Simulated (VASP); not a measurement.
Here is a VASP 6.6.1 calculation.

INCAR

```
SYSTEM = Sc
ALGO = Normal
DIPOL = 0.5 0.5 0.376
EDIFF = 1E-6
ENCUT = 400
GGA = PS
GGA_COMPAT = .False.
IDIPOL = 3
ISIF = 2
ISMEAR = 1
LASPH = .True.
LCHARG = .False.
LDIPOL = .True.
LREAL = .False.
LWAVE = .False.
NBANDS = 24
NELM = 120
NELMDL = -8
PREC = Accurate
SIGMA = 0.1
```

KPOINTS

```
k-points
0
Gamma
  12 12 1
  0 0 0
```

Contents of POSCAR:

```
Sc
1.0
    3.1406560129      0.0000000000      0.0000000000
   -1.5703280064      2.7198878918      0.0000000000
    0.0000000000      0.0000000000     25.4149690372
Sc
3
Direct
    0.3333333333      0.6666666667      0.2754282325
    0.6666666667      0.3333333333      0.3756608754
    0.3333333333      0.6666666667      0.4780087819
```

Potentials or basis: VASP PAW PBE potentials, release 64 (Sc_sv).

Run with:

```sh
$ cat potpaw_PBE.64/Sc_sv/POTCAR > POTCAR
$ mpirun -np 1 vasp_std > vasp.out
```

(1) Estimate the largest force.

(2) What does it give for the band gap on the k mesh?

## Answers

(1) 0.100 eV/Å.

(2) zero (an odd number of electrons rules out a gap without spin polarisation).

Caveat: the PAW data sets were made with another functional, which shifts forces and pressure a little.

Time and hardware: the PBEsol single point behind this (3 atoms in its input) needed 2.3 min on one MPI rank of Intel Xeon 8481C. The host was shared, so the time is rough.
